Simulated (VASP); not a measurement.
TlBr:

```xyz
2
Lattice="3.9800 0.0000 0.0000 0.0000 3.9800 0.0000 0.0000 0.0000 3.9800" Properties=species:S:1:pos:R:3 pbc="T T T"
Tl    0.0000    0.0000    0.0000
Br    1.9900    1.9900    1.9900
```

Base run:

```yaml
Program: VASP 6.6.1
Functional: PBE
Potentials_or_basis: VASP PAW PBE potentials, release 64 (Tl_d, Br)
Cutoff: 500 eV
k_mesh: 7 × 7 × 7
Occupations: gaussian, width 0.029 eV
Spin: no spin polarisation
```

Its results: band gap on the k mesh 2.30 eV; pressure 1.2 GPa.

Question: The run is repeated on the same cell with these changes: k mesh from 7 × 7 × 7 to 3 × 3 × 3; occupations from gaussian, width 0.029 eV to fermi-dirac, width 0.02 eV. What comes out?

Answer: Band gap on the k mesh 3.64 eV; pressure 1.1 GPa.

Caveats: some runs use coarse meshes; spin-orbit coupling is left out, which moves the levels of the heavy elements; an odd mesh through Γ misses points on the zone boundary, where band edges can lie.

Run times: of two timed runs behind this (PBE single point; inputs of 2 atoms), the shorter took 11 s of wall time and the longer 36 s, on one MPI rank of Intel Xeon 8259CL. Launch command: `mpirun -np 1 vasp_std > vasp.out`. The hosts were shared with other jobs, which can slow a run.
